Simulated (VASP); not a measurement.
# Cd16Se15 (a cell with a defect) in VASP: relaxation of the atoms with PBE

Aim: the relaxation of the atoms of Cd16Se15 (a cell with a defect) with PBE.

Everything below comes from runs of VASP 6.6.1. Logs are shortened: lines on timing, memory, paths and dates and some standing lists are left out, and cuts for length are marked.

**1. The cell of the first run**

The cell holds a defect, 31 atoms: a = 8.600 Å, b = 8.600 Å, c = 14.040 Å, α = 90.00°, β = 90.00°, γ = 120.00°.

**2. Relaxation of the atoms, PBE (atoms taken out)**

INCAR

```
SYSTEM = Cd16Se15
PREC     = Accurate       ! precision mode
ENCUT    = 520            ! plane-wave cutoff, eV
EDIFF    = 1E-7           ! SCF threshold, eV
ISMEAR   = -1             ! smearing method
SIGMA    = 0.01           ! smearing width, eV
LREAL    = Auto         
LASPH    = .True.         ! aspherical terms in the spheres
NELM     = 100            ! most SCF steps
ALGO     = Normal         ! electronic algorithm
ISIF     = 2              ! what is computed and relaxed
LWAVE    = .False.        ! write WAVECAR
LCHARG   = .False.        ! write CHGCAR
GGA      = PE             ! functional
IBRION   = 2              ! ionic algorithm
NSW      = 60             ! ionic steps
EDIFFG   = -0.03          ! ionic threshold
NELECT   = 280.0        
LUSENCCL = .False.
```

KPOINTS

```
regular mesh
0
Gamma
  3 3 2
  0 0 0
```

POSCAR

```
Cd16Se15
1.0
    8.6000000000      0.0000000000      0.0000000000
   -4.3000000000      7.4478184726      0.0000000000
    0.0000000000      0.0000000000     14.0400000000
Cd Se
16 15
Direct
    0.1666666666      0.3333333334      0.0000000000
    0.1666666666      0.3333333334      0.5000000000
    0.1666666666      0.8333333334      0.0000000000
    0.1666666666      0.8333333334      0.5000000000
    0.6666666666      0.3333333334      0.0000000000
    0.6666666666      0.3333333334      0.5000000000
    0.6666666666      0.8333333334      0.0000000000
    0.6666666666      0.8333333334      0.5000000000
    0.3333333334      0.1666666666      0.2500000000
    0.3333333334      0.1666666666      0.7500000000
    0.3333333334      0.6666666666      0.2500000000
    0.3333333334      0.6666666666      0.7500000000
    0.8333333334      0.1666666666      0.2500000000
    0.8333333334      0.1666666666      0.7500000000
    0.8333333334      0.6666666666      0.2500000000
    0.8333333334      0.6666666666      0.7500000000
    0.1666666666      0.3333333334      0.6925000000
    0.1666666666      0.8333333334      0.1925000000
    0.1666666666      0.8333333334      0.6925000000
    0.6666666666      0.3333333334      0.1925000000
    0.6666666666      0.3333333334      0.6925000000
    0.6666666666      0.8333333334      0.1925000000
    0.6666666666      0.8333333334      0.6925000000
    0.3333333334      0.1666666666      0.4425000000
    0.3333333334      0.1666666666      0.9425000000
    0.3333333334      0.6666666666      0.4425000000
    0.3333333334      0.6666666666      0.9425000000
    0.8333333334      0.1666666666      0.4425000000
    0.8333333334      0.1666666666      0.9425000000
    0.8333333334      0.6666666666      0.4425000000
    0.8333333334      0.6666666666      0.9425000000
```

Potentials or basis: VASP PAW PBE potentials, release 64 (Cd, Se).

Command:

```
$ cat potpaw_PBE.64/Cd/POTCAR potpaw_PBE.64/Se/POTCAR > POTCAR
$ mpirun -np 1 vasp_std > vasp.out
```

OUTCAR:

```text
SYSTEM = Cd16Se15
   PREC = Accurate
   ENCUT = 520
   EDIFF = 1E-7
   ISMEAR = -1
   LREAL = Auto
   LASPH = .True.
   NELM = 100
   ISIF = 2
   GGA = PE
   IBRION = 2
   NSW = 60
   EDIFFG = -0.03
   NELECT = 280.0

 ion  position               nearest neighbor table
   1  0.167  0.333  0.000-  29 2.61  27 2.61  25 2.61
   2  0.167  0.333  0.500-  28 2.61  26 2.61  24 2.61  17 2.70
   3  0.167  0.833  0.000-  31 2.61  25 2.61  27 2.61  18 2.70
   4  0.167  0.833  0.500-  30 2.61  24 2.61  26 2.61  19 2.70
   5  0.667  0.333  0.000-  25 2.61  31 2.61  29 2.61  20 2.70
   6  0.667  0.333  0.500-  24 2.61  30 2.61  28 2.61  21 2.70
   7  0.667  0.833  0.000-  27 2.61  29 2.61  31 2.61  22 2.70
   8  0.667  0.833  0.500-  26 2.61  28 2.61  30 2.61  23 2.70
   9  0.333  0.167  0.250-  20 2.61  18 2.61  24 2.70
  10  0.333  0.167  0.750-  21 2.61  19 2.61  17 2.61  25 2.70
  11  0.333  0.667  0.250-  22 2.61  18 2.61  26 2.70
  12  0.333  0.667  0.750-  23 2.61  17 2.61  19 2.61  27 2.70
  13  0.833  0.167  0.250-  22 2.61  20 2.61  28 2.70
  14  0.833  0.167  0.750-  17 2.61  23 2.61  21 2.61  29 2.70
  15  0.833  0.667  0.250-  18 2.61  20 2.61  22 2.61  30 2.70
  16  0.833  0.667  0.750-  19 2.61  21 2.61  23 2.61  31 2.70
  17  0.167  0.333  0.693-  14 2.61  12 2.61  10 2.61   2 2.70
  18  0.167  0.833  0.193-  15 2.61   9 2.61  11 2.61   3 2.70
  19  0.167  0.833  0.693-  16 2.61  10 2.61  12 2.61   4 2.70
[... 10 lines left out ...]
  30  0.833  0.667  0.443-   4 2.61   6 2.61   8 2.61  15 2.70
  31  0.833  0.667  0.943-   3 2.61   5 2.61   7 2.61  16 2.70

  LATTYP: Found a hexagonal cell.
 ALAT       =     8.6000000000
 C/A-ratio  =     1.6325581395

  Lattice vectors:

 A1 = (   8.6000000000,   0.0000000000,   0.0000000000)
 A2 = (  -4.3000000000,   7.4478184726,   0.0000000000)
 A3 = (   0.0000000000,   0.0000000000,  14.0400000000)

Analysis of symmetry for initial positions (statically):
=====================================================================
 Subroutine PRICEL returns:
 Original cell was already a primitive cell.

 Routine SETGRP: Setting up the symmetry group for a
 hexagonal supercell.

 Subroutine GETGRP returns: Found  6 space group operations
 (whereof  2 operations were pure point group operations)
 out of a pool of 24 trial point group operations.

The static configuration has the point symmetry C_1h.
 The point group associated with its full space group is C_3v.

Analysis of symmetry for dynamics (positions and initial velocities):
=====================================================================
 Subroutine PRICEL returns:
 Original cell was already a primitive cell.

 Routine SETGRP: Setting up the symmetry group for a
 hexagonal supercell.

 Subroutine GETGRP returns: Found  6 space group operations
 (whereof  2 operations were pure point group operations)
 out of a pool of 24 trial point group operations.

The dynamic configuration has the point symmetry C_1h.
 The point group associated with its full space group is C_3v.

 Subroutine INISYM returns: Found  6 space group operations
 (whereof  2 operations are pure point group operations),
 and found     1 'primitive' translations

----------------------------------------------------------------------------------------

                                     Primitive cell

  volume of cell :     899.2794

  direct lattice vectors                    reciprocal lattice vectors
     8.600000000  0.000000000  0.000000000     0.116279070  0.067133752 -0.000000000
    -4.300000000  7.447818473  0.000000000     0.000000000  0.134267504  0.000000000
     0.000000000  0.000000000 14.040000000     0.000000000 -0.000000000  0.071225071

  length of vectors
     8.600000000  8.600000000 14.040000000     0.134267504  0.134267504  0.071225071

  position of ions in fractional coordinates (direct lattice)
     0.166666667  0.333333333  0.000000000
[... 71 lines left out ...]
 generate k-points for:    3    3    2

 Generating k-lattice:

  Cartesian coordinates                     Fractional coordinates (reciprocal lattice)
     0.038759690  0.022377917 -0.000000000     0.333333333  0.000000000  0.000000000
     0.000000000  0.044755835  0.000000000     0.000000000  0.333333333  0.000000000
     0.000000000 -0.000000000  0.035612536     0.000000000  0.000000000  0.500000000

  Length of vectors
     0.044755835  0.044755835  0.035612536

  Shift w.r.t. Gamma in fractional coordinates (k-lattice)
     0.000000000  0.000000000  0.000000000

 Subroutine IBZKPT returns following result:
 ===========================================

 Found      6 irreducible k-points:

 Following reciprocal coordinates:
            Coordinates               Weight
  0.000000  0.000000  0.000000      1.000000
  0.333333  0.000000  0.000000      6.000000
  0.333333  0.333333  0.000000      2.000000
  0.000000  0.000000  0.500000      1.000000
  0.333333  0.000000  0.500000      6.000000
  0.333333  0.333333  0.500000      2.000000
   k-points           NKPTS =      6   k-points in BZ     NKDIM =      6   number of bands    NBANDS=    168
   number of dos      NEDOS =    301   number of ions     NIONS =     31
   total plane-waves  NPLWV = 442368
   dimension x,y,z NGX =    64 NGY =   64 NGZ =  108
   dimension x,y,z NGXF=   128 NGYF=  128 NGZF=  216
   ions per type =              16  15
   NGX,Y,Z   is equivalent  to a cutoff of  12.37, 12.37, 12.79 a.u.
   NGXF,Y,Z  is equivalent  to a cutoff of  24.74, 24.74, 25.58 a.u.
 SYSTEM =  Cd16Se15
   PREC   = accura    normal or accurate (medium, high low for compatibility)
   ISTART =      0    job   : 0-new  1-cont  2-samecut
   ICHARG =      2    charge: 1-file 2-atom 10-const
   ISPIN  =      1    spin polarized calculation?
   LNONCOLLINEAR =      F non collinear calculations
   LSORBIT =      F    spin-orbit coupling
   LASPH  =      T    aspherical Exc in radial PAW
   ENCUT  =  520.0 eV  38.22 Ry    6.18 a.u.  15.99 15.99 26.11*2*pi/ulx,y,z
   NELM   =    100;   NELMIN=  2; NELMDL= -5     # of ELM steps
   EDIFF  = 0.1E-06   stopping-criterion for ELM
   LREAL  =      T    real-space projection
   EDIFFG = -.3E-01   stopping-criterion for IOM
   NSW    =     60    number of steps for IOM
   IBRION =      2    ionic relax: 0-MD 1-quasi-New 2-CG
   NFREE  =      1    steps in history (QN), initial steepest desc. (CG)
   ISIF   =      2    stress and relaxation
   ISYM   =      2    0-nonsym 1-usesym 2-fastsym
   POTIM  = 0.5000    time-step for ionic-motion
   TEBEG  =    0.0;   TEEND  =   0.0 temperature during run
   PSTRESS=    0.0 pullay stress
   NELECT =     280.0000    total number of electrons
   NUPDOWN=      -1.0000    fix difference up-down
   EMIN   =  10.00;   EMAX   =-10.00  energy-range for DOS
   EFERMI =   0.00;   METHOD = LEGACY
   ISMEAR =    -1;   SIGMA  =   0.01  broadening in eV -4-tet -1-fermi 0-gaus
   EFERMI_NEDOS =   21; number of points for ismear=-14 and -15
   IALGO  =     38    algorithm
   IMIX   =      4    mixing-type and parameters
     AMIX     =   0.40;   BMIX     =  1.00
     AMIX_MAG =   1.60;   BMIX_MAG =  1.00
  volume/ion in A,a.u.               =      29.01       195.76
  Fermi-wavevector in a.u.,A,eV,Ry     =   1.109590  2.096822 16.751364  1.231190
  Thomas-Fermi vector in A             =   2.246132
   LORBIT       =      0    0 simple, 1 ext, 2 COOP (PROOUT), +10 PAW based schemes
   GGA     = PE    functional components
   LHFCALC =     F    Hartree Fock is set to
   AEXX    =    0.0000 exact exchange contribution
   IVDW    =     0    specifies the selected vdW correction
   LEPSILON=     F    determine dielectric tensor
   LRPA    =     F    only Hartree local field effects (RPA)
 conjugate gradient relaxation of ions
 non-spin polarized calculation
  energy-cutoff  :      520.00
  volume of cell :      899.28
 maximum number of plane-waves:     24264
 NGX is ok and might be reduce to    64

--------------------------------------- Ionic step        1  -------------------------------------------

 number of electron     279.9999985 magnetization

 Free energy of the ion-electron system (eV)
  ---------------------------------------------------
  ext. energy  EPLUGINS =         0.00000000
  ---------------------------------------------------
  free energy    TOTEN  =       -83.32468711 eV

  energy without entropy =      -83.32146849  energy(sigma->0) =      -83.32307780

------------------------ aborting loop because EDIFF is reached ----------------------------------------

  FORCE on cell =-STRESS in cart. coord.  units (eV):
  Direction    XX          YY          ZZ          XY          YZ          ZX
  --------------------------------------------------------------------------------------
  -------------------------------------------------------------------------------------
  Total        7.4842982      7.4842982     -5.7576531     -0.0000000     -0.0000000      0.0000000
  in kB       13.3342017     13.3342017    -10.2579702     -0.0000000     -0.0000000      0.0000000
  external PRESSURE =       5.4701444 kB  Pullay stress =       0.0000000 kB
[... 176 lines left out ...]
  FREE ENERGIE OF THE ION-ELECTRON SYSTEM (eV)
  ---------------------------------------------------
  free  energy   TOTEN  =       -83.7990225366 eV

  energy  without entropy=      -83.7970154197  energy(sigma->0) =      -83.79801898

[... ionic steps 4 to 17 ...]

--------------------------------------- Ionic step       18  -------------------------------------------

 number of electron     280.0000005 magnetization

------------------------ aborting loop because EDIFF is reached ----------------------------------------
[... 125 lines left out ...]
--------------------------------------- Ionic step       20  -------------------------------------------

 number of electron     280.0000010 magnetization

 Free energy of the ion-electron system (eV)
  ---------------------------------------------------
  ext. energy  EPLUGINS =         0.00000000
  ---------------------------------------------------
  free energy    TOTEN  =       -84.35653056 eV

  energy without entropy =      -84.35653056  energy(sigma->0) =      -84.35653056

 E-fermi :   1.0531     XC(G=0):  -8.6216

 val. band max:        0.8273814265   @ k =   0.0000   0.0000   0.0000
 cond. band min:       1.2717289558   @ k =   0.0000   0.0000   0.0000
 fundamental gap:      0.4443475292
 Fermi energy:         1.0531346253

 k-point     1 :       0.0000    0.0000    0.0000
  band No.  band energies     occupation
      1     -12.0167      2.00000
      2     -11.7629      2.00000
      3     -11.7629      2.00000
      4     -11.7356      2.00000
      5     -11.7157      2.00000
      6     -11.4990      2.00000
[... 919 lines left out ...]
    151       4.7207      0.00000
    152       4.8575      0.00000
 [bands above 152 left out]

------------------------ aborting loop because EDIFF is reached ----------------------------------------

  FORCE on cell =-STRESS in cart. coord.  units (eV):
  Direction    XX          YY          ZZ          XY          YZ          ZX
  --------------------------------------------------------------------------------------
  -------------------------------------------------------------------------------------
  Total        9.4492300      9.4492300      7.8299202     -0.0000000     -0.0000000      0.0000000
  in kB       16.8349706     16.8349706     13.9499701     -0.0000000     -0.0000000      0.0000000
  external PRESSURE =      15.8733038 kB  Pullay stress =       0.0000000 kB
[... 46 lines left out ...]
  FREE ENERGIE OF THE ION-ELECTRON SYSTEM (eV)
  ---------------------------------------------------
  free  energy   TOTEN  =       -84.3565305599 eV

  energy  without entropy=      -84.3565305599  energy(sigma->0) =      -84.35653056

 reached required accuracy - stopping structural energy minimisation
```

Wall time 45 min (1 × NVIDIA H100 80GB with 1 thread of AMD EPYC 7R13 (Zen 3), shared host); peak memory 2 GiB.

What came out:

```yaml
Free_energy: -84.3565 eV
Energy_gained_by_relaxing: 33.3 meV/atom
Ionic_steps: 20
Largest_force_after_relaxing: 0.030 eV/Å
```

Forces on the atoms (eV/Å):
```
Cd   0.000  0.000  0.014
Cd   0.000  0.000  0.021
Cd  -0.018 -0.010 -0.017
Cd   0.000  0.000 -0.010
Cd   0.000  0.020 -0.017
Cd   0.000  0.000 -0.010
Cd   0.018 -0.010 -0.017
Cd   0.000  0.000 -0.010
Cd  -0.019  0.011 -0.017
Cd   0.001 -0.001  0.017
Cd   0.000 -0.022 -0.017
Cd   0.000  0.001  0.017
Cd   0.019  0.011 -0.017
Cd  -0.001 -0.001  0.017
Cd   0.000  0.000  0.030
Cd   0.000  0.000  0.018
Se   0.000  0.000  0.008
Se  -0.008 -0.005  0.001
Se   0.003  0.002  0.008
Se   0.000  0.010  0.001
Se   0.000 -0.003  0.008
Se   0.008 -0.005  0.001
Se  -0.003  0.002  0.008
Se  -0.006  0.004 -0.008
Se  -0.002  0.001 -0.004
Se   0.000 -0.007 -0.008
Se   0.000 -0.002 -0.004
Se   0.006  0.004 -0.008
Se   0.002  0.001 -0.004
Se   0.000  0.000  0.021
Se   0.000  0.000 -0.024
```

Step by step:
| step | energy change (eV) | largest force (eV/Å) | pressure (GPa) |
| --- | --- | --- | --- |
| 1 | 0.0000 | 0.8782 | 0.55 |
| 2 | -0.2800 | 0.7643 | 0.65 |
| 3 | -0.4743 | 0.6608 | 0.84 |
| 4 | -0.5947 | 0.5337 | 0.96 |
| 5 | -0.8073 | 0.4773 | 1.28 |
| 6 | -0.8196 | 0.6113 | 1.39 |
| 7 | -0.9043 | 0.4393 | 1.46 |
| 8 | -0.9506 | 0.2356 | 1.56 |
| 9 | -0.9510 | 0.2276 | 1.57 |
| 10 | -0.9731 | 0.1839 | 1.58 |
| 11 | -0.9946 | 0.1348 | 1.60 |
| 12 | -1.0063 | 0.1118 | 1.57 |
| 13 | -1.0109 | 0.1019 | 1.55 |
| 14 | -1.0172 | 0.0982 | 1.55 |
| 15 | -1.0183 | 0.0958 | 1.55 |
| 16 | -1.0227 | 0.0697 | 1.57 |
| 17 | -1.0240 | 0.0738 | 1.58 |
| 18 | -1.0278 | 0.0517 | 1.58 |
| 19 | -1.0298 | 0.0568 | 1.59 |
| 20 | -1.0318 | 0.0299 | 1.59 |

Final structure:
```yaml
crystal:
  lattice:
    - [8.60000, 0.00000, 0.00000]
    - [-4.30000, 7.44782, 0.00000]
    - [0.00000, 0.00000, 14.04000]
  atoms:
    - { symbol: Cd, position: [0.16667, 0.33333, 0.96205] }
    - { symbol: Cd, position: [0.16667, 0.33333, 0.50724] }
    - { symbol: Cd, position: [0.15790, 0.82895, 0.99709] }
    - { symbol: Cd, position: [0.17092, 0.83546, 0.50582] }
    - { symbol: Cd, position: [0.67105, 0.34210, 0.99709] }
    - { symbol: Cd, position: [0.66454, 0.32908, 0.50582] }
    - { symbol: Cd, position: [0.67105, 0.82895, 0.99709] }
    - { symbol: Cd, position: [0.66454, 0.83546, 0.50582] }
    - { symbol: Cd, position: [0.36061, 0.13939, 0.26039] }
    - { symbol: Cd, position: [0.33429, 0.16571, 0.75257] }
    - { symbol: Cd, position: [0.36061, 0.72123, 0.26039] }
    - { symbol: Cd, position: [0.33429, 0.66857, 0.75257] }
    - { symbol: Cd, position: [0.77877, 0.13939, 0.26039] }
    - { symbol: Cd, position: [0.83143, 0.16571, 0.75257] }
    - { symbol: Cd, position: [0.83333, 0.66667, 0.26963] }
    - { symbol: Cd, position: [0.83333, 0.66667, 0.74287] }
    - { symbol: Se, position: [0.16667, 0.33333, 0.69344] }
    - { symbol: Se, position: [0.15260, 0.82630, 0.18595] }
    - { symbol: Se, position: [0.16977, 0.83489, 0.69138] }
    - { symbol: Se, position: [0.67370, 0.34740, 0.18595] }
    - { symbol: Se, position: [0.66511, 0.33023, 0.69138] }
    - { symbol: Se, position: [0.67370, 0.82630, 0.18595] }
    - { symbol: Se, position: [0.66511, 0.83489, 0.69138] }
    - { symbol: Se, position: [0.33163, 0.16837, 0.44019] }
    - { symbol: Se, position: [0.33687, 0.16313, 0.94277] }
    - { symbol: Se, position: [0.33163, 0.66326, 0.44019] }
    - { symbol: Se, position: [0.33687, 0.67375, 0.94277] }
    - { symbol: Se, position: [0.83674, 0.16837, 0.44019] }
    - { symbol: Se, position: [0.82625, 0.16313, 0.94277] }
    - { symbol: Se, position: [0.83333, 0.66667, 0.45131] }
    - { symbol: Se, position: [0.83333, 0.66667, 0.93247] }
```

Caveat: the cell carries a net charge on a neutralising background, which shifts energy and pressure; the cell differs from its parent crystal (atoms taken out); the cell is charged against a uniform background, so pressure and absolute levels hang on convention.
